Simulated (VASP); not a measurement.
# GaN in VASP: a series of runs

The runs below take GaN through single point, with LDA.

Program: VASP 6.6.1. These are calculated values, not measurements. Logs are shortened: lines on timing, memory, paths and dates and some standing lists are left out, and cuts for length are marked.

### Step 1. The cell of the first run

The structure is orthorhombic, space group Pmc2_1 (No. 26). The conventional cell has a = 3.152 Å, b = 5.459 Å, c = 5.138 Å, α = 90.00°, β = 90.00°, γ = 90.00°. Ga (site symmetry m) has 4 N at 1.90 to 2.00 Å within 2.5 Å. Ga (site symmetry m) has 4 N at 1.89 to 1.98 Å within 2.5 Å. N (site symmetry m) has 4 Ga at 1.92 to 2.00 Å within 2.5 Å. Within 2.5 Å of N (site symmetry m) lie 4 Ga at 1.89 to 1.98 Å.

### Step 2. Single point, LDA (atoms displaced along several vibrational modes)

INCAR reads:

```
PREC = Accurate ; ENCUT = 520
EDIFF = 1E-7 ; ISMEAR = 0
SIGMA = 0.05 ; LREAL = F
LASPH = T ; NELM = 60
ALGO = Normal ; ISIF = 2
LWAVE = F ; LCHARG = F
NBANDS = 46
```

KPOINTS reads:

```
Automatic mesh
0
Gamma
  8 6 6
```

POSCAR reads:

```
GaN
1.0
   -3.1515767111      0.0000000000      0.0000000000
    0.0000000000      0.0000000000     -5.1382481593
    0.0000000000     -5.4586909876      0.0000000000
Ga N
4 4
Direct
    0.5000000000      0.0037707931      0.1699269276
    0.0000000000      0.0011896238      0.6634033110
    0.0000000000      0.5011896238      0.3365966890
    0.5000000000      0.5037707931      0.8300730724
    0.5000000000      0.6148447003      0.1671290548
    0.0000000000      0.6160424892      0.6661852460
    0.0000000000      0.1160424892      0.3338147540
    0.5000000000      0.1148447003      0.8328709452
```

Potentials or basis: VASP PAW LDA potentials, release 64 (Ga_d, N).

Started as:

```bash
$ cat potpaw_LDA.64/Ga_d/POTCAR potpaw_LDA.64/N/POTCAR > POTCAR
$ mpirun -np 1 vasp_std > vasp.out
```

OUTCAR:

```text
PREC = Accurate
   ENCUT = 520
   EDIFF = 1E-7
   ISMEAR = 0
   LREAL = F
   LASPH = T
   NELM = 60
   ISIF = 2

 ion  position               nearest neighbor table
   1  0.500  0.004  0.170-   7 1.90   7 1.90   8 1.93   5 2.00
   2  0.000  0.001  0.663-   7 1.89   8 1.92   8 1.92   6 1.98
   3  0.000  0.501  0.337-   6 1.89   5 1.92   5 1.92   7 1.98
   4  0.500  0.504  0.830-   6 1.90   6 1.90   5 1.93   8 2.00
   5  0.500  0.615  0.167-   3 1.92   3 1.92   4 1.93   1 2.00
   6  0.000  0.616  0.666-   3 1.89   4 1.90   4 1.90   2 1.98
   7  0.000  0.116  0.334-   2 1.89   1 1.90   1 1.90   3 1.98
   8  0.500  0.115  0.833-   2 1.92   2 1.92   1 1.93   4 2.00

  LATTYP: Found a simple orthorhombic cell.
 ALAT       =     3.1515767111
 B/A-ratio  =     1.6303738193
 C/A-ratio  =     1.7320508076

  Lattice vectors:

 A1 = (  -3.1515767111,   0.0000000000,   0.0000000000)
 A2 = (   0.0000000000,   0.0000000000,  -5.1382481593)
 A3 = (   0.0000000000,  -5.4586909876,   0.0000000000)

Analysis of symmetry for initial positions (statically):
=====================================================================
 Subroutine PRICEL returns:
 Original cell was already a primitive cell.

 Routine SETGRP: Setting up the symmetry group for a
 simple orthorhombic supercell.

 Subroutine GETGRP returns: Found  4 space group operations
 (whereof  2 operations were pure point group operations)
 out of a pool of  8 trial point group operations.

The static configuration has the point symmetry C_1h.
 The point group associated with its full space group is C_2v.

Analysis of symmetry for dynamics (positions and initial velocities):
=====================================================================
 Subroutine PRICEL returns:
 Original cell was already a primitive cell.

 Routine SETGRP: Setting up the symmetry group for a
 simple orthorhombic supercell.

 Subroutine GETGRP returns: Found  4 space group operations
 (whereof  2 operations were pure point group operations)
 out of a pool of  8 trial point group operations.

The dynamic configuration has the point symmetry C_1h.
 The point group associated with its full space group is C_2v.

 Subroutine INISYM returns: Found  4 space group operations
 (whereof  2 operations are pure point group operations),
 and found     1 'primitive' translations

----------------------------------------------------------------------------------------

                                     Primitive cell

  volume of cell :      88.3958

  direct lattice vectors                    reciprocal lattice vectors
    -3.151576711  0.000000000  0.000000000    -0.317301494  0.000000000  0.000000000
     0.000000000  0.000000000 -5.138248159     0.000000000  0.000000000 -0.194618860
     0.000000000 -5.458690988  0.000000000     0.000000000 -0.183194103  0.000000000

  length of vectors
     3.151576711  5.138248159  5.458690988     0.317301494  0.194618860  0.183194103

  position of ions in fractional coordinates (direct lattice)
     0.500000000  0.003770793  0.169926928
     0.000000000  0.001189624  0.663403311
     0.000000000  0.501189624  0.336596689
     0.500000000  0.503770793  0.830073072
     0.500000000  0.614844700  0.167129055
     0.000000000  0.616042489  0.666185246
     0.000000000  0.116042489  0.333814754
     0.500000000  0.114844700  0.832870945

  ion indices of the primitive-cell ions
   primitive index   ion index
                 1           1
                 2           2
                 3           3
                 4           4
                 5           5
                 6           6
                 7           7
                 8           8

----------------------------------------------------------------------------------------

 KPOINTS: Automatic mesh

Automatic generation of k-mesh.
 Grid dimensions read from file:
 generate k-points for:    8    6    6

 Generating k-lattice:

  Cartesian coordinates                     Fractional coordinates (reciprocal lattice)
    -0.039662687  0.000000000  0.000000000     0.125000000  0.000000000  0.000000000
     0.000000000  0.000000000 -0.032436477     0.000000000  0.166666667  0.000000000
     0.000000000 -0.030532351  0.000000000     0.000000000  0.000000000  0.166666667

  Length of vectors
     0.039662687  0.032436477  0.030532351

  Shift w.r.t. Gamma in fractional coordinates (k-lattice)
     0.000000000  0.000000000  0.000000000

 Subroutine IBZKPT returns following result:
 ===========================================

 Found     80 irreducible k-points:

 Following reciprocal coordinates:
            Coordinates               Weight
  0.000000  0.000000  0.000000      1.000000
  0.125000  0.000000  0.000000      2.000000
  0.250000  0.000000  0.000000      2.000000
  0.375000  0.000000  0.000000      2.000000
  0.500000  0.000000  0.000000      1.000000
  0.000000  0.166667  0.000000      2.000000
[... 16 lines left out ...]
  0.250000  0.000000  0.166667      4.000000
  0.375000  0.000000  0.166667      4.000000
 [... further k-points ...]
   k-points           NKPTS =     80   k-points in BZ     NKDIM =     80   number of bands    NBANDS=     46
   number of dos      NEDOS =    301   number of ions     NIONS =      8
   total plane-waves  NPLWV =  40320
   dimension x,y,z NGX =    24 NGY =   40 NGZ =   42
   dimension x,y,z NGXF=    48 NGYF=   80 NGZF=   84
   ions per type =               4   4
   NGX,Y,Z   is equivalent  to a cutoff of  12.66, 12.94, 12.79 a.u.
   NGXF,Y,Z  is equivalent  to a cutoff of  25.32, 25.88, 25.58 a.u.
 SYSTEM =  unknown system
   PREC   = accura    normal or accurate (medium, high low for compatibility)
   ISTART =      0    job   : 0-new  1-cont  2-samecut
   ICHARG =      2    charge: 1-file 2-atom 10-const
   ISPIN  =      1    spin polarized calculation?
   LNONCOLLINEAR =      F non collinear calculations
   LSORBIT =      F    spin-orbit coupling
   LASPH  =      T    aspherical Exc in radial PAW
   ENCUT  =  520.0 eV  38.22 Ry    6.18 a.u.   5.86  9.55 10.15*2*pi/ulx,y,z
   NELM   =     60;   NELMIN=  2; NELMDL= -5     # of ELM steps
   EDIFF  = 0.1E-06   stopping-criterion for ELM
   LREAL  =      F    real-space projection
   EDIFFG = 0.1E-05   stopping-criterion for IOM
   NSW    =      0    number of steps for IOM
   IBRION =     -1    ionic relax: 0-MD 1-quasi-New 2-CG
   NFREE  =      0    steps in history (QN), initial steepest desc. (CG)
   ISIF   =      2    stress and relaxation
   ISYM   =      2    0-nonsym 1-usesym 2-fastsym
   POTIM  = 0.5000    time-step for ionic-motion
   TEBEG  =    0.0;   TEEND  =   0.0 temperature during run
   PSTRESS=    0.0 pullay stress
   NELECT =      72.0000    total number of electrons
   NUPDOWN=      -1.0000    fix difference up-down
   EMIN   =  10.00;   EMAX   =-10.00  energy-range for DOS
   EFERMI =   0.00;   METHOD = LEGACY
   ISMEAR =     0;   SIGMA  =   0.05  broadening in eV -4-tet -1-fermi 0-gaus
   EFERMI_NEDOS =   21; number of points for ismear=-14 and -15
   IALGO  =     38    algorithm
   IMIX   =      4    mixing-type and parameters
     AMIX     =   0.40;   BMIX     =  1.00
     AMIX_MAG =   1.60;   BMIX_MAG =  1.00
  volume/ion in A,a.u.               =      11.05        74.57
  Fermi-wavevector in a.u.,A,eV,Ry     =   1.528886  2.889176 31.803525  2.337493
  Thomas-Fermi vector in A             =   2.636583
   LORBIT       =      0    0 simple, 1 ext, 2 COOP (PROOUT), +10 PAW based schemes
   GGA     = CA    functional components
   LHFCALC =     F    Hartree Fock is set to
   AEXX    =    0.0000 exact exchange contribution
   IVDW    =     0    specifies the selected vdW correction
   LEPSILON=     F    determine dielectric tensor
   LRPA    =     F    only Hartree local field effects (RPA)
 non-spin polarized calculation
 Gauss-broadening in eV      SIGMA  =   0.05
  energy-cutoff  :      520.00
  volume of cell :       88.40
 maximum number of plane-waves:      2408
 NGX is ok and might be reduce to    24

 number of electron      71.9999981 magnetization

 Free energy of the ion-electron system (eV)
  ---------------------------------------------------
  ext. energy  EPLUGINS =         0.00000000
  ---------------------------------------------------
  free energy    TOTEN  =       -55.73074124 eV

  energy without entropy =      -55.73074124  energy(sigma->0) =      -55.73074124

 E-fermi :   5.7890     XC(G=0): -12.2977

 val. band max:        5.4993804083   @ k =   0.0000   0.0000   0.0000
 cond. band min:       7.6013455888   @ k =   0.0000   0.0000   0.0000
 fundamental gap:      2.1019651804
 Fermi energy:         5.7889961802

 k-point     1 :       0.0000    0.0000    0.0000
  band No.  band energies     occupation
      1     -10.7292      2.00000
      2      -9.8585      2.00000
      3      -9.6399      2.00000
      4      -9.5468      2.00000
      5      -8.1479      2.00000
      6      -8.1465      2.00000
[... 38 lines left out ...]
     45      15.3392      0.00000
     46      15.6776      0.00000

 k-point     2 :       0.1250    0.0000    0.0000
  band No.  band energies     occupation
      1     -10.6056      2.00000
      2      -9.8224      2.00000
      3      -9.6075      2.00000
      4      -9.5452      2.00000
      5      -8.1403      2.00000
      6      -8.1275      2.00000
[... 38 lines left out ...]
     45      15.4367      0.00000
     46      15.5874      0.00000

 k-point     3 :       0.2500    0.0000    0.0000
  band No.  band energies     occupation
      1     -10.2946      2.00000
      2      -9.7446      2.00000
      3      -9.5494      2.00000
      4      -9.5395      2.00000
      5      -8.1239      2.00000
      6      -8.0945      2.00000
[... 38 lines left out ...]
     45      15.0504      0.00000
     46      15.3465      0.00000

 k-point     4 :       0.3750    0.0000    0.0000
  band No.  band energies     occupation
      1      -9.9719      2.00000
      2      -9.6811      2.00000
      3      -9.5725      2.00000
      4      -9.4866      2.00000
      5      -8.1279      2.00000
      6      -8.0848      2.00000
[... 920 lines left out ...]
     45      15.2367      0.00000
     46      15.8653      0.00000

 k-point    23 :       0.2500    0.0000    0.1667
  band No.  band energies     occupation
      1     -10.2464      2.00000
      2      -9.7528      2.00000
      3      -9.5799      2.00000
      4      -9.5215      2.00000
      5      -8.1180      2.00000
      6      -8.0937      2.00000
[... 38 lines left out ...]
     45      14.9262      0.00000
     46      15.5650      0.00000

 k-point    24 :       0.3750    0.0000    0.1667
  band No.  band energies     occupation
      1      -9.9547      2.00000
      2      -9.6864      2.00000
      3      -9.5840      2.00000
      4      -9.4831      2.00000
      5      -8.1193      2.00000
      6      -8.0759      2.00000
[... 38 lines left out ...]
     45      15.0441      0.00000
     46      15.1953      0.00000

 [... further k-points ...]

------------------------ aborting loop because EDIFF is reached ----------------------------------------

  FORCE on cell =-STRESS in cart. coord.  units (eV):
  Direction    XX          YY          ZZ          XY          YZ          ZX
  --------------------------------------------------------------------------------------
  -------------------------------------------------------------------------------------
  Total        1.9682929      1.9773970     -1.3325120      0.0000000      0.0000000      0.0000000
  in kB       35.6753995     35.8404106    -24.1518417      0.0000000      0.0000000      0.0000000
  external PRESSURE =      15.7879895 kB  Pullay stress =       0.0000000 kB

 VOLUME and BASIS-vectors are now :
 -----------------------------------------------------------------------------
  energy-cutoff  :      520.00
  volume of cell :       88.40
      direct lattice vectors                 reciprocal lattice vectors
    -3.151576711  0.000000000  0.000000000    -0.317301494  0.000000000  0.000000000
     0.000000000  0.000000000 -5.138248159     0.000000000  0.000000000 -0.194618860
     0.000000000 -5.458690988  0.000000000     0.000000000 -0.183194103  0.000000000

 POSITION                                       TOTAL-FORCE (eV/Angst)
 -----------------------------------------------------------------------------------
     -1.57579     -0.92758     -0.01938         0.000000      0.493907      0.741712
      0.00000     -3.62131     -0.00611         0.000000     -0.508591      0.456915
      0.00000     -1.83738     -2.57524         0.000000      0.508591      0.456915
     -1.57579     -4.53111     -2.58850         0.000000     -0.493907      0.741712
     -1.57579     -0.91231     -3.15922         0.000000      0.016889     -0.581950
      0.00000     -3.63650     -3.16538         0.000000     -0.036453     -0.616676
      0.00000     -1.82219     -0.59626         0.000000      0.036453     -0.616676
     -1.57579     -4.54639     -0.59010         0.000000     -0.016889     -0.581950
 -----------------------------------------------------------------------------------
    total drift:                               -0.000000     -0.000010      0.000461

  FREE ENERGIE OF THE ION-ELECTRON SYSTEM (eV)
  ---------------------------------------------------
  free  energy   TOTEN  =       -55.7307412364 eV

  energy  without entropy=      -55.7307412364  energy(sigma->0) =      -55.73074124
```

Run time: 4.3 min. Hardware: 1 thread of Intel Xeon Platinum 8488C (Sapphire Rapids), shared host; peak memory 0.33 GiB.

Results:

```
Free energy            : -55.7307 eV
Pressure               : 1.6 GPa
Largest force          : 0.891 eV/Å
Band gap on the k mesh : 2.10 eV
```

Forces on the atoms (eV/Å):
```
Ga   0.000  0.494  0.742
Ga   0.000 -0.509  0.457
Ga   0.000  0.509  0.457
Ga   0.000 -0.494  0.742
N    0.000  0.017 -0.582
N    0.000 -0.036 -0.617
N    0.000  0.036 -0.617
N    0.000 -0.017 -0.582
```

Stress tensor (GPa, compression positive):
```
 3.57  0.00  0.00
 0.00  3.58  0.00
 0.00  0.00 -2.42
```

Levels at points of the mesh, in eV from the valence-band top:
| k point | band 32 | band 33 | band 34 | band 35 | band 36 | band 37 | band 38 | band 39 | band 40 | band 41 |
| --- | --- | --- | --- | --- | --- | --- | --- | --- | --- | --- |
| (0.00, 0.00, 0.00) | -1.14 | -1.07 | -0.11 | -0.11 | 0.00 | 2.10 | 4.24 | 4.91 | 5.63 | 5.98 |
| (0.50, 0.00, 0.00) | -4.15 | -2.44 | -2.40 | -1.99 | -1.84 | 5.66 | 5.87 | 6.70 | 6.79 | 7.71 |
| (0.00, 0.50, 0.00) | -1.92 | -0.64 | -0.64 | -0.63 | -0.63 | 4.32 | 4.32 | 4.41 | 4.41 | 7.62 |
| (0.50, 0.50, 0.00) | -3.69 | -1.77 | -1.77 | -1.62 | -1.62 | 5.75 | 5.75 | 5.88 | 5.88 | 8.00 |
| (0.00, 0.00, 0.50) | -2.12 | -0.73 | -0.70 | -0.65 | -0.64 | 4.31 | 4.41 | 5.87 | 5.91 | 7.33 |
| (0.50, 0.00, 0.50) | -2.94 | -2.27 | -2.18 | -1.29 | -1.22 | 4.81 | 5.00 | 5.57 | 5.68 | 5.90 |
| (0.00, 0.50, 0.50) | -2.15 | -1.59 | -1.59 | -1.35 | -1.35 | 5.20 | 5.20 | 5.34 | 5.34 | 7.56 |
| (0.50, 0.50, 0.50) | -2.15 | -1.99 | -1.99 | -1.85 | -1.85 | 4.29 | 4.29 | 4.46 | 4.46 | 7.56 |

Caveat: the cell differs from its parent crystal (atoms displaced along several vibrational modes); the stress differs along the axes, from -2 to 4 GPa.

### Step 3. Single point, LDA (atoms displaced along several vibrational modes)

INCAR reads:

```
SYSTEM = GaN
PREC = Accurate ; ENCUT = 520
EDIFF = 1E-6 ; ISMEAR = 0
SIGMA = 0.05 ; LREAL = .False.
LASPH = .True. ; NELM = 60
ALGO = Normal ; ISIF = 2
LWAVE = .False. ; LCHARG = .False.
NBANDS = 46
```

KPOINTS reads:

```
Automatic mesh
0
Gamma
  8 6 6
  0 0 0
```

POSCAR reads:

```
GaN
1.0
   -3.1515767111      0.0000000000      0.0000000000
    0.0000000000      0.0000000000     -5.1382481593
    0.0000000000     -5.4586909876      0.0000000000
Ga N
4 4
Direct
    0.5000000000      0.0041699451      0.1731895113
    0.0000000000     -0.0009923936      0.6601422781
    0.0000000000      0.4990076064      0.3398577219
    0.5000000000      0.5041699451      0.8268104887
    0.5000000000      0.6186831129      0.1676057278
    0.0000000000      0.6210786908      0.6657181102
    0.0000000000      0.1210786908      0.3342818898
    0.5000000000      0.1186831129      0.8323942722
```

Potentials or basis: VASP PAW LDA potentials, release 64 (Ga_d, N).

Started as:

```bash
$ cat potpaw_LDA.64/Ga_d/POTCAR potpaw_LDA.64/N/POTCAR > POTCAR
$ mpirun -np 1 vasp_std > vasp.out
```

Run time: 3.9 min. Hardware: 1 thread of Intel Xeon Platinum 8488C (Sapphire Rapids), shared host; peak memory 0.33 GiB.

The run converged. Its results:

- Free energy: -55.7234 eV
- Pressure: 1.6 GPa
- Largest force: 1.147 eV/Å
- Band gap on the k mesh: 2.14 eV

Forces in eV/Å, atoms in the order of the input:
```
Ga   0.000  0.947  0.647
Ga   0.000 -0.994  0.019
Ga   0.000  0.994  0.019
Ga   0.000 -0.947  0.647
N    0.000  0.009 -0.328
N    0.000 -0.076 -0.338
N    0.000  0.076 -0.338
N    0.000 -0.009 -0.328
```

Stress tensor (GPa, compression positive):
```
 2.63  0.00  0.00
 0.00  2.67  0.00
 0.00  0.00 -0.61
```

Levels at points of the mesh, in eV from the valence-band top:
```csv
k point,band 34,band 35,band 36,band 37,band 38,band 39
"(0.00, 0.00, 0.00)",-0.03,-0.02,0.00,2.14,4.32,4.98
"(0.50, 0.00, 0.00)",-2.25,-2.10,-1.80,5.50,5.92,6.71
"(0.00, 0.50, 0.00)",-0.57,-0.54,-0.54,4.31,4.31,4.49
"(0.50, 0.50, 0.00)",-1.84,-1.55,-1.55,5.74,5.74,5.99
"(0.00, 0.00, 0.50)",-0.64,-0.64,-0.47,4.30,4.51,5.93
"(0.50, 0.00, 0.50)",-2.17,-1.19,-1.06,4.78,5.16,5.54
"(0.00, 0.50, 0.50)",-1.64,-1.16,-1.16,5.16,5.16,5.44
"(0.50, 0.50, 0.50)",-2.03,-1.77,-1.77,4.22,4.22,4.57
```

Caveat: the cell differs from its parent crystal (atoms displaced along several vibrational modes); forces of over 1 eV/Å act on the atoms, so gaps and moduli don't describe the material at rest.

(Part 1 of 2 ends here.)
